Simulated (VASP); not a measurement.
# H2Os (P6/mmm) in VASP: further runs

The runs below take H2Os through relaxation of cell and atoms, single point, with PBE.

Everything below comes from runs of VASP 6.6.1. Logs are shortened: lines on timing, memory, paths and dates and some standing lists are left out, and cuts for length are marked.

### Step 1. The cell of the first run

It takes space group P6/mmm (No. 191, hexagonal). Conventional cell: a = 2.798 Å, b = 2.798 Å, c = 2.861 Å, α = 90.00°, β = 90.00°, γ = 120.00°. Within 2.2 Å of H (site symmetry -6m2) lie 3 H at 1.62 Å and 6 Os at 2.16 Å. Within 2.9 Å of Os (site symmetry 6/mmm) lie 12 H at 2.16 Å and 8 Os at 2.80 to 2.86 Å.

The cell was generated, and may not be a known phase.

### Step 2. Relaxation of cell and atoms, PBE

File INCAR:

```
ALGO = Normal
EDIFF = 1E-7
EDIFFG = -0.01
ENCUT = 600
GGA = PE
GGA_COMPAT = F
IBRION = 2
ISIF = 3
ISMEAR = 0
LASPH = T
LCHARG = F
LREAL = F
LWAVE = F
NELM = 120
NELMIN = 4
NSW = 100
PREC = Accurate
SIGMA = 0.1
```

File KPOINTS:

```
k-points
0
Gamma
  18 18 16
```

File POSCAR:

```
H2Os
1.0
    2.7980958709      0.0000000000      0.0000000000
   -1.3990479355      2.4232221064      0.0000000000
    0.0000000000      0.0000000000      2.8607896151
H Os
2 1
Direct
    0.3333333333      0.6666666667      0.5000000000
    0.6666666667      0.3333333333      0.5000000000
    0.0000000000      0.0000000000      0.0000000000
```

Potentials or basis: VASP PAW PBE potentials, release 64 (H, Os).

The run is started by

```sh
$ cat potpaw_PBE.64/H/POTCAR potpaw_PBE.64/Os/POTCAR > POTCAR
$ mpirun -np 1 vasp_std > vasp.out
```

OUTCAR:

```text
EDIFF = 1E-7
   EDIFFG = -0.01
   ENCUT = 600
   GGA = PE
   IBRION = 2
   ISIF = 3
   ISMEAR = 0
   LASPH = T
   LREAL = F
   NELM = 120
   NELMIN = 4
   NSW = 100
   PREC = Accurate

 ion  position               nearest neighbor table
   1  0.333  0.667  0.500-
   2  0.667  0.333  0.500-
   3  0.000  0.000  0.000-

  LATTYP: Found a hexagonal cell.
 ALAT       =     2.7980958709
 C/A-ratio  =     1.0224058599

  Lattice vectors:

 A1 = (   2.7980958709,   0.0000000000,   0.0000000000)
 A2 = (  -1.3990479355,   2.4232221064,   0.0000000000)
 A3 = (   0.0000000000,   0.0000000000,   2.8607896151)

Analysis of symmetry for initial positions (statically):
=====================================================================
 Subroutine PRICEL returns:
 Original cell was already a primitive cell.

 Routine SETGRP: Setting up the symmetry group for a
 hexagonal supercell.

 Subroutine GETGRP returns: Found 24 space group operations
 (whereof 24 operations were pure point group operations)
 out of a pool of 24 trial point group operations.

The static configuration has the point symmetry D_6h.

Analysis of symmetry for dynamics (positions and initial velocities):
=====================================================================
 Subroutine PRICEL returns:
 Original cell was already a primitive cell.

 Routine SETGRP: Setting up the symmetry group for a
 hexagonal supercell.

 Subroutine GETGRP returns: Found 24 space group operations
 (whereof 24 operations were pure point group operations)
 out of a pool of 24 trial point group operations.

The dynamic configuration has the point symmetry D_6h.

 Subroutine INISYM returns: Found 24 space group operations
 (whereof 24 operations are pure point group operations),
 and found     1 'primitive' translations

----------------------------------------------------------------------------------------

                                     Primitive cell

  volume of cell :      19.3973

  direct lattice vectors                    reciprocal lattice vectors
     2.798095871  0.000000000  0.000000000     0.357385896  0.206336843  0.000000000
    -1.399047936  2.423222106  0.000000000     0.000000000  0.412673687  0.000000000
     0.000000000  0.000000000  2.860789615     0.000000000  0.000000000  0.349553842

  length of vectors
     2.798095871  2.798095871  2.860789615     0.412673687  0.412673687  0.349553842
[... 99 lines left out ...]
   EFERMI_NEDOS =   21; number of points for ismear=-14 and -15
   IALGO  =     38    algorithm
   IMIX   =      4    mixing-type and parameters
     AMIX     =   0.40;   BMIX     =  1.00
     AMIX_MAG =   1.60;   BMIX_MAG =  1.00
  volume/ion in A,a.u.               =       6.47        43.63
  Fermi-wavevector in a.u.,A,eV,Ry     =   1.312686  2.480617 23.444812  1.723145
  Thomas-Fermi vector in A             =   2.443061
   LORBIT       =      0    0 simple, 1 ext, 2 COOP (PROOUT), +10 PAW based schemes
   GGA     = PE    functional components
   LHFCALC =     F    Hartree Fock is set to
   AEXX    =    0.0000 exact exchange contribution
   IVDW    =     0    specifies the selected vdW correction
   LEPSILON=     F    determine dielectric tensor
   LRPA    =     F    only Hartree local field effects (RPA)
 conjugate gradient relaxation of ions
 non-spin polarized calculation
 Gauss-broadening in eV      SIGMA  =   0.10
  energy-cutoff  :      600.00
  volume of cell :       19.40
 maximum number of plane-waves:       666
 NGX is ok and might be reduce to    24
   NGX = 11   NGY = 11   NGZ = 11

--------------------------------------- Ionic step        1  -------------------------------------------

 number of electron      10.0000000 magnetization

 Free energy of the ion-electron system (eV)
  ---------------------------------------------------
  ext. energy  EPLUGINS =         0.00000000
  ---------------------------------------------------
  free energy    TOTEN  =       -15.55263457 eV

  energy without entropy =      -15.54817127  energy(sigma->0) =      -15.55040292

------------------------ aborting loop because EDIFF is reached ----------------------------------------

  FORCE on cell =-STRESS in cart. coord.  units (eV):
  Direction    XX          YY          ZZ          XY          YZ          ZX
  --------------------------------------------------------------------------------------
  -------------------------------------------------------------------------------------
  Total        0.2316909      0.2316909     -0.2391558     -0.0000000      0.0000000      0.0000000
  in kB       19.1371714     19.1371714    -19.7537610     -0.0000000      0.0000000      0.0000000
  external PRESSURE =       6.1735273 kB  Pullay stress =       0.0000000 kB
[... 135 lines left out ...]
--------------------------------------- Ionic step        5  -------------------------------------------

 number of electron      10.0000000 magnetization

 Free energy of the ion-electron system (eV)
  ---------------------------------------------------
  ext. energy  EPLUGINS =         0.00000000
  ---------------------------------------------------
  free energy    TOTEN  =       -15.55418595 eV

  energy without entropy =      -15.54994672  energy(sigma->0) =      -15.55206634

 E-fermi :   7.9073     XC(G=0): -13.3187

 val. band max:        7.9068972426   @ k =   0.1111   0.0000   0.1250
 cond. band min:       7.9300430356   @ k =   0.2222   0.1111   0.1250
 fundamental gap:      0.0231457930
 Fermi energy:         7.9073232940

 k-point     1 :       0.0000    0.0000    0.0000
  band No.  band energies     occupation
      1      -6.0309      2.00000
      2       2.4625      2.00000
      3       5.0682      2.00000
      4       5.0682      2.00000
      5       8.9695      0.00000
      6       8.9695      0.00000
      7      12.0281      0.00000
      8      16.4424      0.00000
      9      17.3668      0.00000
[... 265 lines left out ...]
 k-point    24 :       0.3889    0.1111    0.0000
  band No.  band energies     occupation
      1      -1.0589      2.00000
      2       0.6435      2.00000
      3       3.4661      2.00000
      4       5.7058      2.00000
      5       7.9725      0.35640
      6       9.4096      0.00000
      7      11.6102      0.00000
      8      13.4704      0.00000
      9      18.8480      0.00000

 [... further k-points ...]

------------------------ aborting loop because EDIFF is reached ----------------------------------------

  FORCE on cell =-STRESS in cart. coord.  units (eV):
  Direction    XX          YY          ZZ          XY          YZ          ZX
  --------------------------------------------------------------------------------------
  -------------------------------------------------------------------------------------
  Total       -0.0003591     -0.0003591      0.0021384      0.0000000     -0.0000000     -0.0000000
  in kB       -0.0296167     -0.0296167      0.1763456      0.0000000     -0.0000000     -0.0000000
  external PRESSURE =       0.0390374 kB  Pullay stress =       0.0000000 kB
[... 18 lines left out ...]
  FREE ENERGIE OF THE ION-ELECTRON SYSTEM (eV)
  ---------------------------------------------------
  free  energy   TOTEN  =       -15.5541859530 eV

  energy  without entropy=      -15.5499467185  energy(sigma->0) =      -15.55206634

 reached required accuracy - stopping structural energy minimisation
```

OSZICAR:

```text
N       E                     dE             d eps       ncg     rms          rms(c)
DAV:   1     0.445845033983E+02    0.44585E+02   -0.56008E+03  6106   0.116E+03
DAV:   2    -0.143694716602E+02   -0.58954E+02   -0.56020E+02  6555   0.261E+02
DAV:   3    -0.163424905352E+02   -0.19730E+01   -0.19294E+01  6808   0.432E+01
DAV:   4    -0.163577588615E+02   -0.15268E-01   -0.15247E-01  6745   0.402E+00
[... 33 lines left out ...]
DAV:   1    -0.155542626157E+02   -0.10453E-03   -0.20625E-03  6092   0.382E-01    0.890E-02
DAV:   2    -0.155541914127E+02    0.71203E-04   -0.24624E-04  7795   0.134E-01    0.234E-02
DAV:   3    -0.155541867798E+02    0.46330E-05   -0.15775E-05  7375   0.351E-02    0.765E-03
DAV:   4    -0.155541859587E+02    0.82106E-06   -0.18144E-06  6268   0.887E-03    0.202E-03
DAV:   5    -0.155541859530E+02    0.57614E-08   -0.10221E-07  3129   0.363E-03
   5 F= -.15554186E+02 E0= -.15552066E+02  d E =-.115351E-03
```

Run time: 2.3 min. Hardware: 1 thread of Intel Xeon 8481C, shared host; peak memory 0.22 GiB.

What came out:

| Quantity | Value |
| --- | --- |
| Free energy | -15.5542 eV |
| Relaxed volume | 6.48 Å³/atom |
| Relaxed cell | a = 2.809 Å, b = 2.809 Å, c = 2.844 Å, α = 90.00°, β = 90.00°, γ = 120.00° |
| Space group after relaxing (to 0.1 Å) | P6/mmm (No. 191) |
| Energy gained by relaxing | 0.5 meV/atom |
| Ionic steps | 5 |
| Pressure after relaxing | 0.0 GPa |
| Band gap on the k mesh | zero (bands 5 and 6 overlap by 3.29 eV) |

Step by step:
| step | energy change (eV) | largest force (eV/Å) | pressure (GPa) | volume (Å³) |
| --- | --- | --- | --- | --- |
| 1 | 0.0000 | 0.0000 | 0.62 | 19.40 |
| 2 | -0.0014 | 0.0000 | -0.55 | 19.47 |
| 3 | -0.0014 | 0.0000 | -0.65 | 19.47 |
| 4 | -0.0015 | 0.0000 | 0.33 | 19.41 |
| 5 | -0.0016 | 0.0000 | 0.00 | 19.43 |

Final structure:
```xyz
3
Lattice="2.8085 0.0000 0.0000 -1.4043 2.4323 0.0000 0.0000 0.0000 2.8442" Properties=species:S:1:pos:R:3 pbc="T T T"
H     0.0000    1.6215    1.4221
H     1.4043    0.8108    1.4221
Os    0.0000    0.0000    0.0000
```

Caveat: spin-orbit coupling is left out, which moves the levels of the heavy elements.

### Step 3. Single point, PBE

This run uses another cell than the first one, of 8.84 Å³/atom.

File INCAR:

```
SYSTEM = H2Os
PREC     = Accurate       ! precision mode
ENCUT    = 600            ! plane-wave cutoff, eV
EDIFF    = 1E-6           ! SCF threshold, eV
ISMEAR   = 0              ! smearing method
SIGMA    = 0.1            ! smearing width, eV
LREAL    = .FALSE.        ! projectors in reciprocal space
LASPH    = .TRUE.         ! aspherical terms in the spheres
NELM     = 120            ! most SCF steps
ALGO     = Normal         ! electronic algorithm
ISIF     = 2              ! what is computed and relaxed
LWAVE    = .FALSE.        ! write WAVECAR
LCHARG   = .FALSE.        ! write CHGCAR
GGA      = PE             ! functional
NBANDS   = 12             ! bands
GGA_COMPAT= .FALSE.
```

File KPOINTS:

```
regular mesh
0
G
  6 6 6
  0 0 0
```

File POSCAR:

```
H2Os
1.0
    2.9705743100      0.0000000000      0.0000000000
   -1.4852871500      2.5725928100      0.0000000000
    0.0000000000      0.0000000000      3.4692853600
H Os
2 1
Direct
    0.3333333300      0.6666666700      0.5000000000
    0.6666666700      0.3333333300      0.5000000000
    0.0000000000      0.0000000000      0.0000000000
```

Potentials or basis: VASP PAW PBE potentials, release 64 (H, Os).

The run is started by

```sh
$ cat potpaw_PBE.64/H/POTCAR potpaw_PBE.64/Os/POTCAR > POTCAR
$ mpirun -np 1 vasp_std > vasp.out
```

Run time: 9.1 s. Hardware: 1 thread of Intel Xeon 8481C, shared host; peak memory 0.15 GiB.

Results (log left out):

```
Free energy            : -14.1968 eV
Pressure               : -41.2 GPa
Band gap on the k mesh : zero (bands 5 and 6 overlap by 0.93 eV)
```

Stress tensor (GPa, compression positive):
```
-37.11   0.00   0.00
  0.00 -37.11   0.00
  0.00   0.00 -49.43
```

Levels at points of the mesh, in eV from the Fermi level:
| k point | band 1 | band 2 | band 3 | band 4 | band 5 | band 6 | band 7 | band 8 | band 9 | band 10 |
| --- | --- | --- | --- | --- | --- | --- | --- | --- | --- | --- |
| (0.00, 0.00, 0.00) | -11.00 | -4.28 | -2.00 | -2.00 | 0.39 | 0.39 | 4.92 | 4.94 | 5.43 | 15.85 |
| (0.50, 0.00, 0.00) | -6.23 | -5.79 | -3.01 | -2.52 | -0.19 | 1.40 | 2.69 | 6.08 | 6.91 | 9.10 |
| (0.00, 0.00, 0.50) | -8.67 | -6.45 | -1.85 | -1.85 | -0.15 | -0.15 | 0.13 | 5.54 | 14.30 | 14.72 |
| (0.50, 0.00, 0.50) | -7.18 | -4.53 | -2.26 | -1.02 | 0.59 | 1.43 | 1.62 | 2.92 | 6.02 | 7.66 |

Caveat: the k points lie up to 0.41 Å⁻¹ apart, too coarse for converged energies and pressures of a metal; spin-orbit coupling is left out, which moves the levels of the heavy elements.

The gap in the log of VASP goes by the Fermi energy; the results here count the filled bands.